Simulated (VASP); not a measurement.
Runs of VASP 6.6.1 on HfB. The structure is that of space group Fm-3m (No. 225), or close to it. The cells are those of the table. 

```tsv
cell	gap on the mesh (eV)	pressure (GPa)
a = 3.226, b = 3.226, c = 3.267 Å, angles 59.6, 59.6, 60.8°, 2 atoms	none	38.4
a = 3.310, b = 3.310, c = 3.185 Å, angles 61.2, 61.2, 57.5°, 2 atoms	none	33.2
a = 3.185 Å, angles 60.0°, 2 atoms	none	55.2
a = 3.145, b = 3.145, c = 3.185 Å, angles 59.6, 59.6, 60.9°, 2 atoms	none	(b)
a = 3.268, b = 3.268, c = 3.185 Å, angles 60.8, 60.8, 58.3°, 2 atoms	none	(a)
```

Alike in all rows: task single point; level PBE; potentials or basis VASP PAW PBE potentials, release 64 (Hf_pv, B); no spin polarisation; k mesh 18 × 18 × 18; cutoff (eV) 500; smearing gaussian 0.15 eV.

Q: Estimate the missing entries.

A: (a) 39.3; (b) 65.4.

Caveats: spin-orbit coupling is left out, which moves the levels of the heavy elements; an odd number of electrons without spin polarisation forces a metal; a magnetic or distorted state may lie lower; the stress differs along the axes, from 34 to 48 GPa (at least some runs); the stress differs along the axes, from 8 to 46 GPa (at least some runs); the cell stands under pressure (at least some runs); the stress differs along the axes, from 59 to 78 GPa (at least some runs).

A k mesh can miss the band edges, and the runs leave out spin-orbit coupling on Hf.

A gap of «none» marks levels without a gap at the run's occupations.

Run times: 5 timed runs behind this (PBE single point; inputs of 2 atoms) took 15 to 74 s of wall time each (median 51 s), on one MPI rank of Intel Xeon (Emerald Rapids) or Intel Xeon 8481C. Launch command: `mpirun -np 1 vasp_std > vasp.out`. The hosts were shared with other jobs, which can slow a run.
